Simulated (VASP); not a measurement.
Set up this calculation in VASP 6.6.1, as the native input.

```yaml
Task: single point
Functional: revPBE
Potentials_or_basis: VASP PAW PBE potentials, release 64 (Mg, Se)
Cutoff: 600 eV
k_mesh: 4 × 4 × 4
Occupations: gaussian, width 0.01 eV
Spin: no spin polarisation
Dipole_correction: no
Further_INCAR_settings: ALGO = Normal; EDIFF = 1e-06; NBANDS = 11
```

The structure of MgSe lies in POSCAR:

```
MgSe
1.0
    0.0000000000      2.9689276942      2.9689276942
    2.9689276942      0.0000000000      2.9689276942
    2.9689276942      2.9689276942      0.0000000000
Mg Se
1 1
Direct
    0.0000000000      0.0000000000      0.0000000000
    0.2500000000      0.2500000000      0.2500000000
```

These files were run (other wordings do the same):

INCAR

```
SYSTEM = MgSe
PREC = Accurate
ENCUT = 600
EDIFF = 1E-6
ISMEAR = 0
SIGMA = 0.01
LREAL = .FALSE.
LASPH = .TRUE.
NELM = 120
ALGO = Normal
ISIF = 2
LWAVE = .FALSE.
LCHARG = .TRUE.
GGA = RE
LELF = .TRUE.
LVHAR = .TRUE.
NBANDS = 11
GGA_COMPAT = .FALSE.
```

KPOINTS

```
Automatic mesh
0
G
  4 4 4
  0 0 0
```

Potentials or basis: VASP PAW PBE potentials, release 64 (Mg, Se).

The run is started by

```bash
$ cat potpaw_PBE.64/Mg/POTCAR potpaw_PBE.64/Se/POTCAR > POTCAR
$ mpirun -np 1 vasp_std > vasp.out
```

It gave:

The pressure is 2.6 GPa and the band gap on the k mesh is 2.81 eV, direct.

Caveat: the k points lie up to 0.46 Å⁻¹ apart; the PAW data sets were made with another functional, which shifts forces and pressure a little.

It took 20 s on 1 thread of Intel Xeon 8259CL (shared host), peak memory 0.2 GiB.
